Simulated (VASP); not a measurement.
## Rb: single point with revPBE

The system is Rb.

```xyz
1
Lattice="-2.9184 2.9184 2.9184 2.9184 -2.9184 2.9184 2.9184 2.9184 -2.9184" Properties=species:S:1:pos:R:3 pbc="T T T"
Rb    0.0000    0.0000    0.0000
```

| Quantity | Value |
| --- | --- |
| Program | VASP 6.6.1 |
| Task | single point |
| Functional | revPBE |
| Potentials or basis | VASP PAW PBE potentials, release 64 (Rb_sv) |
| Cutoff | 500 eV |
| k mesh | 8 × 8 × 8 |
| Occupations | fermi-dirac, width 0.1 eV |
| Spin | no spin polarisation |
| Dipole correction | no |
| Further INCAR settings | ALGO = Normal; EDIFF = 1e-06; NBANDS = 10 |

- Pressure: 0.0 GPa
- Band gap on the k mesh: zero (an odd number of electrons rules out a gap without spin polarisation)

Levels at points of the mesh, in eV from the Fermi level:
| k point | band 2 | band 3 | band 4 | band 5 | band 6 | band 7 |
| --- | --- | --- | --- | --- | --- | --- |
| (0.00, 0.00, 0.00) | -13.06 | -13.06 | -13.06 | -1.85 | 3.64 | 3.64 |
| (0.50, 0.00, 0.00) | -13.13 | -13.08 | -13.06 | 0.27 | 0.69 | 2.58 |
| (0.50, 0.50, 0.50) | -13.11 | -13.11 | -13.11 | 1.29 | 1.29 | 3.03 |

Run time: 24 s on 1 thread of Intel Xeon 8481C (shared host), peak memory 0.24 GiB.

Caveat: the PAW data sets were made with another functional, which shifts forces and pressure a little.
